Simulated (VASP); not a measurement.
A run of VASP 6.6.1:

The input INCAR:

```
SYSTEM = ScAlN2
PREC     = Accurate       ! precision mode
ENCUT    = 600            ! plane-wave cutoff, eV
EDIFF    = 1E-6           ! SCF threshold, eV
ISMEAR   = 0              ! smearing method
SIGMA    = 0.01           ! smearing width, eV
LREAL    = .False.        ! projectors in reciprocal space
LASPH    = .True.         ! aspherical terms in the spheres
NELM     = 120            ! most SCF steps
ALGO     = Normal         ! electronic algorithm
ISIF     = 2              ! what is computed and relaxed
LWAVE    = .False.        ! write WAVECAR
LCHARG   = .False.        ! write CHGCAR
GGA      = PE             ! functional
NBANDS   = 20             ! bands
GGA_COMPAT= .False.
```

KPOINTS

```
regular mesh
0
Gamma
  4 4 4
  0 0 0
```

File POSCAR:

```
ScAlN2
1.0
    1.5184655389      0.8766864876      4.9153867985
   -1.5184655389      0.8766864876      4.9153867985
    0.0000000000     -1.7533729753      4.9153867985
Sc Al N
1 1 2
Direct
    1.0000000000      0.0000000000      0.0000000000
    0.5000000000      0.5000000000      0.5000000000
    0.2433103314      0.2433103314      0.2433103314
    0.7566896686      0.7566896686      0.7566896686
```

Potentials or basis: VASP PAW PBE potentials, release 64 (Sc_sv, Al, N).

Launch:

```bash
$ cat potpaw_PBE.64/Sc_sv/POTCAR potpaw_PBE.64/Al/POTCAR potpaw_PBE.64/N/POTCAR > POTCAR
$ mpirun -np 1 vasp_std > vasp.out
```

Hardware: 1 thread of Intel Xeon 8481C (shared host).

Question: How long does it take, and how much memory?

Answer: It took 34 s on 1 thread of Intel Xeon 8481C (shared host), peak memory 0.26 GiB. Counts: scf iterations 14, k points 13.
